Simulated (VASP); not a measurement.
# P (Pm-3m) in VASP: further runs, part 2 of 2

VASP 6.6.1. Earlier steps stand in the parts before.

**4. Relaxation of cell and atoms, PBEsol+D3(BJ), target pressure 25 GPa, at which the enthalpy is minimised**

Contents of INCAR:

```
ALGO = Normal
EDIFF = 1E-7
EDIFFG = -0.004
ENCUT = 500
GGA = PS
GGA_COMPAT = F
IBRION = 2
ISIF = 3
ISMEAR = 0
IVDW = 12
LASPH = T
LCHARG = F
LREAL = F
LWAVE = F
NELM = 120
NELMIN = 4
NSW = 70
PREC = Accurate
PSTRESS = 250.0
SIGMA = 0.1
```

Contents of KPOINTS:

```
k-points
0
Gamma
  18 18 18
```

Contents of POSCAR:

```
P
1.0
    2.3074618312      0.0000000000      0.0000000000
    0.0000000000      2.3074618312      0.0000000000
    0.0000000000      0.0000000000      2.3074618312
P
1
Direct
    0.0000000000      0.0000000000      0.0000000000
```

Potentials or basis: VASP PAW PBE potentials, release 64 (P).

Launch:

```console
> cat potpaw_PBE.64/P/POTCAR > POTCAR
> mpirun -np 1 vasp_std > vasp.out
```

OUTCAR:

```text
EDIFF = 1E-7
   EDIFFG = -0.004
   ENCUT = 500
   GGA = PS
   IBRION = 2
   ISIF = 3
   ISMEAR = 0
   IVDW = 12
   LASPH = T
   LREAL = F
   NELM = 120
   NELMIN = 4
   NSW = 70
   PREC = Accurate
   PSTRESS = 250.0
 IVDW          = 12

 ion  position               nearest neighbor table
   1  0.000  0.000  0.000-

  LATTYP: Found a simple cubic cell.
 ALAT       =     2.3074618312

  Lattice vectors:

 A1 = (   2.3074618312,   0.0000000000,   0.0000000000)
 A2 = (   0.0000000000,   2.3074618312,   0.0000000000)
 A3 = (   0.0000000000,   0.0000000000,   2.3074618312)

Analysis of symmetry for initial positions (statically):
=====================================================================
 Subroutine PRICEL returns:
 Original cell was already a primitive cell.

 Routine SETGRP: Setting up the symmetry group for a
 simple cubic supercell.

 Subroutine GETGRP returns: Found 48 space group operations
 (whereof 48 operations were pure point group operations)
 out of a pool of 48 trial point group operations.

The static configuration has the point symmetry O_h .

Analysis of symmetry for dynamics (positions and initial velocities):
=====================================================================
 Subroutine PRICEL returns:
 Original cell was already a primitive cell.

 Routine SETGRP: Setting up the symmetry group for a
 simple cubic supercell.

 Subroutine GETGRP returns: Found 48 space group operations
 (whereof 48 operations were pure point group operations)
 out of a pool of 48 trial point group operations.

The dynamic configuration has the point symmetry O_h .

 Subroutine INISYM returns: Found 48 space group operations
 (whereof 48 operations are pure point group operations),
 and found     1 'primitive' translations

----------------------------------------------------------------------------------------

                                     Primitive cell

  volume of cell :      12.2858

  direct lattice vectors                    reciprocal lattice vectors
     2.307461831  0.000000000  0.000000000     0.433376616  0.000000000  0.000000000
     0.000000000  2.307461831  0.000000000     0.000000000  0.433376616  0.000000000
[... 92 lines left out ...]
   TEBEG  =    0.0;   TEEND  =   0.0 temperature during run
   PSTRESS=  250.0 pullay stress
   NELECT =       5.0000    total number of electrons
   NUPDOWN=      -1.0000    fix difference up-down
   EMIN   =  10.00;   EMAX   =-10.00  energy-range for DOS
   EFERMI =   0.00;   METHOD = LEGACY
   ISMEAR =     0;   SIGMA  =   0.10  broadening in eV -4-tet -1-fermi 0-gaus
   EFERMI_NEDOS =   21; number of points for ismear=-14 and -15
   IALGO  =     38    algorithm
   IMIX   =      4    mixing-type and parameters
     AMIX     =   0.40;   BMIX     =  1.00
     AMIX_MAG =   1.60;   BMIX_MAG =  1.00
  volume/ion in A,a.u.               =      12.29        82.91
  Fermi-wavevector in a.u.,A,eV,Ry     =   1.213194  2.292605 20.025599  1.471840
  Thomas-Fermi vector in A             =   2.348654
   LORBIT       =      0    0 simple, 1 ext, 2 COOP (PROOUT), +10 PAW based schemes
   GGA     = PS    functional components
   LHFCALC =     F    Hartree Fock is set to
   AEXX    =    0.0000 exact exchange contribution
   IVDW    =    12    specifies the selected vdW correction
   LEPSILON=     F    determine dielectric tensor
   LRPA    =     F    only Hartree local field effects (RPA)
 conjugate gradient relaxation of ions
 non-spin polarized calculation
 Gauss-broadening in eV      SIGMA  =   0.10
  energy-cutoff  :      500.00
  volume of cell :       12.29
 maximum number of plane-waves:       322
 NGX is ok and might be reduce to    18

--------------------------------------- Ionic step        1  -------------------------------------------

 number of electron       5.0000000 magnetization

 Free energy of the ion-electron system (eV)
  ---------------------------------------------------
  ext. energy  EPLUGINS =         0.00000000
  ---------------------------------------------------
  free energy    TOTEN  =        -5.63463714 eV

  energy without entropy =       -5.63318941  energy(sigma->0) =       -5.63391328

------------------------ aborting loop because EDIFF is reached ----------------------------------------

 Edisp (eV)   -0.46297

 E8    (eV) :    -0.2749
[... 73 lines left out ...]
--------------------------------------- Ionic step        3  -------------------------------------------

 number of electron       4.9999999 magnetization

 Free energy of the ion-electron system (eV)
  ---------------------------------------------------
  ext. energy  EPLUGINS =         0.00000000
  ---------------------------------------------------
  free energy    TOTEN  =        -5.57674810 eV

  energy without entropy =       -5.57525899  energy(sigma->0) =       -5.57600354

 E-fermi :  12.5459     XC(G=0): -12.2462

 val. band max:       12.5396801869   @ k =   0.5000   0.2778   0.0556
 cond. band min:      12.5697982322   @ k =   0.3333   0.2222   0.2222
 fundamental gap:      0.0301180453
 Fermi energy:        12.5459064222

 k-point     1 :       0.0000    0.0000    0.0000
  band No.  band energies     occupation
      1      -6.0646      2.00000
      2      18.7895      0.00000
      3      18.7895      0.00000
      4      18.7895      0.00000
      5      19.1652      0.00000
      6      19.1652      0.00000
[... 199 lines left out ...]
 k-point    24 :       0.3333    0.1111    0.0000
  band No.  band energies     occupation
      1      -2.8440      2.00000
      2       6.2618      2.00000
      3      16.9322      0.00000
      4      21.3133      0.00000
      5      23.9787      0.00000
      6      27.2314      0.00000

 [... further k-points ...]

------------------------ aborting loop because EDIFF is reached ----------------------------------------

 Edisp (eV)   -0.47608

 E8    (eV) :    -0.2828
[... 28 lines left out ...]
  energy  without entropy=       -6.0513417214  energy(sigma->0) =       -6.05208627

  enthalpy is  TOTEN    =        -4.1870252557 eV   P V=        1.8658055715

 reached required accuracy - stopping structural energy minimisation
```

OSZICAR:

```text
N       E                     dE             d eps       ncg     rms          rms(c)
DAV:   1     0.239914230056E+01    0.23991E+01   -0.21990E+03  2784   0.598E+02
DAV:   2    -0.556184223852E+01   -0.79610E+01   -0.75350E+01  3762   0.700E+01
DAV:   3    -0.565738140448E+01   -0.95539E-01   -0.94882E-01  3132   0.872E+00
[... 21 lines left out ...]
DAV:   3    -0.557676914272E+01    0.30556E-02   -0.57794E-03  3180   0.519E-01    0.122E-01
DAV:   4    -0.557676315516E+01    0.59876E-05   -0.15216E-05  3324   0.438E-02    0.954E-02
DAV:   5    -0.557674788665E+01    0.15269E-04   -0.27076E-06  3114   0.149E-02    0.913E-03
DAV:   6    -0.557674808480E+01   -0.19815E-06   -0.57657E-08  2244   0.227E-03    0.330E-03
DAV:   7    -0.557674809572E+01   -0.10921E-07   -0.18872E-09  1596   0.469E-04
   3 F= -.41870253E+01 E0= -.41862807E+01  d E =-.646173E-02
```

It used 32 s of CPU time on 1 thread of Intel Xeon 8481C, with other jobs on the host.

What came out:

```
Free energy                                                : -6.0528 eV
Relaxed volume                                             : 11.96 Å³/atom
Relaxed cell                                               : a = 2.287 Å, b = 2.287 Å, c = 2.287 Å, α = 90.00°, β = 90.00°, γ = 90.00°
Space group after relaxing (to 0.1 Å)                      : Pm-3m (No. 221)
Energy change on relaxing (the run minimises the enthalpy) : +44.8 meV/atom
Ionic steps                                                : 3
Pressure after relaxing                                    : 25.0 GPa
Band gap on the k mesh                                     : zero (an odd number of electrons rules out a gap without spin polarisation)
Dispersion energy per atom                                 : -0.476 eV
```

Step by step:
| step | energy change (eV) | largest force (eV/Å) | pressure (GPa) | volume (Å³) |
| --- | --- | --- | --- | --- |
| 1 | 0.0000 | 0.0000 | 18.82 | 12.29 |
| 2 | 0.1375 | 0.0000 | 35.24 | 11.46 |
| 3 | 0.0448 | 0.0000 | 24.98 | 11.96 |

Final structure:
```cif
data_structure
_symmetry_space_group_name_H-M 'P 1'
_symmetry_Int_Tables_number 1
_cell_length_a 2.2867
_cell_length_b 2.2867
_cell_length_c 2.2867
_cell_angle_alpha 90.000
_cell_angle_beta 90.000
_cell_angle_gamma 90.000
_cell_volume 11.96
loop_
_atom_site_label
_atom_site_type_symbol
_atom_site_fract_x
_atom_site_fract_y
_atom_site_fract_z
_atom_site_occupancy
P1 P 0.00000 0.00000 0.00000 1
```

Caveat: the cell is relaxed towards a set pressure, so the run minimises the enthalpy, not the energy; the PAW data sets were made with another functional, which shifts forces and pressure a little; an odd number of electrons without spin polarisation forces a metal; a magnetic or distorted state may lie lower.

**5. Single point, PBEsol+D3(BJ)**

Contents of INCAR:

```
SYSTEM = P
PREC = Accurate
ENCUT = 500
EDIFF = 1E-6
ISMEAR = 0
SIGMA = 0.1
LREAL = .FALSE.
LASPH = .TRUE.
NELM = 120
ALGO = Normal
ISIF = 2
LWAVE = .FALSE.
LCHARG = .FALSE.
GGA = PS
IVDW = 12
NBANDS = 8
GGA_COMPAT = .FALSE.
```

Contents of KPOINTS:

```
Automatic mesh
0
G
  18 18 18
  0 0 0
```

POSCAR is that of step 4.

Launch:

```console
> cat potpaw_PBE.64/P/POTCAR > POTCAR
> mpirun -np 1 vasp_std > vasp.out
```

It took 15 s on 1 thread of Intel Xeon (Emerald Rapids), shared host; peak memory 0.13 GiB.

Results (log left out):

```yaml
Free_energy: -6.0976 eV
Pressure: 18.8 GPa
Band_gap_on_the_k_mesh: zero (an odd number of electrons rules out a gap without spin polarisation)
Dispersion_energy_per_atom: -0.463 eV
```

Levels at points of the mesh, in eV from the Fermi level:
| k point | band 1 | band 2 | band 3 | band 4 | band 5 | band 6 |
| --- | --- | --- | --- | --- | --- | --- |
| (0.00, 0.00, 0.00) | -18.29 | 6.07 | 6.07 | 6.07 | 6.66 | 6.66 |
| (0.50, 0.00, 0.00) | -13.01 | -10.20 | 9.65 | 9.70 | 9.70 | 15.19 |
| (0.50, 0.50, 0.00) | -7.17 | -6.07 | -6.07 | -0.16 | 13.13 | 18.18 |
| (0.50, 0.50, 0.50) | -2.27 | -2.27 | -2.27 | 0.63 | 4.10 | 4.10 |

Caveat: the cell stands under pressure; the PAW data sets were made with another functional, which shifts forces and pressure a little; an odd number of electrons without spin polarisation forces a metal; a magnetic or distorted state may lie lower.

**6. Single point, PBEsol+D3(BJ)**

This run uses another cell than the first one, of 12.67 Å³/atom.

Contents of INCAR:

```
SYSTEM = P
PREC = Accurate
ENCUT = 500
EDIFF = 1E-6
ISMEAR = 0
SIGMA = 0.1
LREAL = .False.
LASPH = .True.
NELM = 120
ALGO = Normal
ISIF = 2
LWAVE = .False.
LCHARG = .True.
GGA = PS
IVDW = 12
LELF = .True.
LVHAR = .True.
NBANDS = 8
GGA_COMPAT = .False.
```

Contents of KPOINTS:

```
regular mesh
0
Gamma
  18 18 18
  0 0 0
```

Contents of POSCAR:

```
P
1.0
    2.3312835347      0.0000000000      0.0000000000
    0.0000000000      2.3312835347      0.0000000000
    0.0000000000      0.0000000000      2.3312835347
P
1
Direct
    0.0000000000      0.0000000000      0.0000000000
```

Potentials or basis: VASP PAW PBE potentials, release 64 (P).

Launch:

```console
> cat potpaw_PBE.64/P/POTCAR > POTCAR
> mpirun -np 1 vasp_std > vasp.out
```

OUTCAR:

```text
SYSTEM = P
   PREC = Accurate
   ENCUT = 500
   EDIFF = 1E-6
   ISMEAR = 0
   LREAL = .False.
   LASPH = .True.
   NELM = 120
   ISIF = 2
   GGA = PS
   IVDW = 12
 IVDW          = 12

 ion  position               nearest neighbor table
   1  0.000  0.000  0.000-

  LATTYP: Found a simple cubic cell.
 ALAT       =     2.3312835347

  Lattice vectors:

 A1 = (   2.3312835347,   0.0000000000,   0.0000000000)
 A2 = (   0.0000000000,   2.3312835347,   0.0000000000)
 A3 = (   0.0000000000,   0.0000000000,   2.3312835347)

Analysis of symmetry for initial positions (statically):
=====================================================================
 Subroutine PRICEL returns:
 Original cell was already a primitive cell.

 Routine SETGRP: Setting up the symmetry group for a
 simple cubic supercell.

 Subroutine GETGRP returns: Found 48 space group operations
 (whereof 48 operations were pure point group operations)
 out of a pool of 48 trial point group operations.

The static configuration has the point symmetry O_h .

Analysis of symmetry for dynamics (positions and initial velocities):
=====================================================================
 Subroutine PRICEL returns:
 Original cell was already a primitive cell.

 Routine SETGRP: Setting up the symmetry group for a
 simple cubic supercell.

 Subroutine GETGRP returns: Found 48 space group operations
 (whereof 48 operations were pure point group operations)
 out of a pool of 48 trial point group operations.

The dynamic configuration has the point symmetry O_h .

 Subroutine INISYM returns: Found 48 space group operations
 (whereof 48 operations are pure point group operations),
 and found     1 'primitive' translations

[... 109 lines left out ...]
   IALGO  =     38    algorithm
   IMIX   =      4    mixing-type and parameters
     AMIX     =   0.40;   BMIX     =  1.00
     AMIX_MAG =   1.60;   BMIX_MAG =  1.00
  volume/ion in A,a.u.               =      12.67        85.50
  Fermi-wavevector in a.u.,A,eV,Ry     =   1.200797  2.269178 19.618436  1.441914
  Thomas-Fermi vector in A             =   2.336624
   LORBIT       =      0    0 simple, 1 ext, 2 COOP (PROOUT), +10 PAW based schemes
   GGA     = PS    functional components
   LHFCALC =     F    Hartree Fock is set to
   AEXX    =    0.0000 exact exchange contribution
   IVDW    =    12    specifies the selected vdW correction
   LEPSILON=     F    determine dielectric tensor
   LRPA    =     F    only Hartree local field effects (RPA)
 non-spin polarized calculation
 Gauss-broadening in eV      SIGMA  =   0.10
  energy-cutoff  :      500.00
  volume of cell :       12.67
 maximum number of plane-waves:       341
 NGX is ok and might be reduce to    18

 number of electron       5.0000002 magnetization

 Free energy of the ion-electron system (eV)
  ---------------------------------------------------
  ext. energy  EPLUGINS =         0.00000000
  ---------------------------------------------------
  free energy    TOTEN  =        -5.68671651 eV

  energy without entropy =       -5.68524129  energy(sigma->0) =       -5.68597890

 E-fermi :  11.6113     XC(G=0): -11.9870

 val. band max:       11.6041764351   @ k =   0.4444   0.2778   0.1667
 cond. band min:      11.6631328925   @ k =   0.5000   0.2778   0.1111
 fundamental gap:      0.0589564574
 Fermi energy:        11.6113079080

 k-point     1 :       0.0000    0.0000    0.0000
  band No.  band energies     occupation
      1      -6.3283      2.00000
      2      17.4925      0.00000
      3      17.4925      0.00000
      4      17.4925      0.00000
      5      18.3216      0.00000
      6      18.3216      0.00000
      7      27.5116      0.00000
      8      38.1366      0.00000
[... 243 lines left out ...]
 k-point    24 :       0.3333    0.1111    0.0000
  band No.  band energies     occupation
      1      -3.2550      2.00000
      2       5.6270      2.00000
      3      15.8459      0.00000
      4      19.8648      0.00000
      5      22.8029      0.00000
      6      25.8536      0.00000
      7      29.2109      0.00000
      8      29.4774      0.00000

 [... further k-points ...]

------------------------ aborting loop because EDIFF is reached ----------------------------------------

 Edisp (eV)   -0.44850

 E8    (eV) :    -0.2663

  FORCE on cell =-STRESS in cart. coord.  units (eV):
  Direction    XX          YY          ZZ          XY          YZ          ZX
  --------------------------------------------------------------------------------------
  -------------------------------------------------------------------------------------
  Total       0.99472     0.99472     0.99472     0.00000     0.00000     0.00000
  in kB     125.78404   125.78404   125.78404     0.00000     0.00000     0.00000
  external pressure =      125.78 kB  Pullay stress =        0.00 kB

 VOLUME and BASIS-vectors are now :
 -----------------------------------------------------------------------------
  energy-cutoff  :      500.00
  volume of cell :       12.67
      direct lattice vectors                 reciprocal lattice vectors
     2.331283535  0.000000000  0.000000000     0.428948253  0.000000000  0.000000000
     0.000000000  2.331283535  0.000000000     0.000000000  0.428948253  0.000000000
     0.000000000  0.000000000  2.331283535     0.000000000  0.000000000  0.428948253

 POSITION                                       TOTAL-FORCE (eV/Angst)
 -----------------------------------------------------------------------------------
      0.00000      0.00000      0.00000         0.000000      0.000000      0.000000
 -----------------------------------------------------------------------------------
    total drift:                               -0.000000      0.000000      0.000000

  FREE ENERGIE OF THE ION-ELECTRON SYSTEM (eV)
  ---------------------------------------------------
  free  energy   TOTEN  =        -6.1352169277 eV

  energy  without entropy=       -6.1337417093  energy(sigma->0) =       -6.13447932
```

stdout:

```text
POSCAR found type information on POSCAR P
 POSCAR found :  1 types and       1 ions
 scaLAPACK will be used
 -----------------------------------------------------------------------------
|                                                                             |
|                                                                             |
|     You enforced a specific xc type in the INCAR file but a different       |
|     I HOPE YOU KNOW WHAT YOU ARE DOING!                                     |
|                                                                             |
 -----------------------------------------------------------------------------

 LDA part: xc-table for (Slater+PW92), standard interpolation
 POSCAR, INCAR and KPOINTS ok, starting setup
 FFT: planning ... GRIDC
 FFT: planning ... GRID_SOFT
 FFT: planning ... GRID
 WAVECAR not read
 entering main loop
```

It took 27 s on 1 thread of Intel Xeon 8481C, shared host; peak memory 0.13 GiB.

What came out:

```
Free energy                : -6.1352 eV
Pressure                   : 12.6 GPa
Band gap on the k mesh     : zero (an odd number of electrons rules out a gap without spin polarisation)
Dispersion energy per atom : -0.449 eV
```

Caveat: the cell stands under pressure; the PAW data sets were made with another functional, which shifts forces and pressure a little; an odd number of electrons without spin polarisation forces a metal; a magnetic or distorted state may lie lower.

**7. Summary**

```tsv
task	cell	gap on the mesh (eV)	pressure (GPa)
single point	a = 2.307 Å, 1 atom	none	18.8
single point	a = 2.391 Å, 1 atom	none	0.1
relaxation of cell and atoms	relaxed to 25 GPa from a = 2.307 Å, 1 atom	none	25.0
single point	a = 2.331 Å, 1 atom	none	12.6
```

Alike in all rows: level PBEsol+D3(BJ); potentials or basis VASP PAW PBE potentials, release 64 (P); no spin polarisation; k mesh 18 × 18 × 18; cutoff (eV) 500; smearing gaussian 0.1 eV.

Caveats: the PAW data sets were made with another functional, which shifts forces and pressure a little; an odd number of electrons without spin polarisation forces a metal; a magnetic or distorted state may lie lower; the cell stands under pressure (at least some runs); the cell is relaxed towards a set pressure, so the run minimises the enthalpy, not the energy (at least some runs).

Absolute energies hang on the potentials; compare differences alone.

The gap in the log of VASP goes by the Fermi energy; the results here count the filled bands.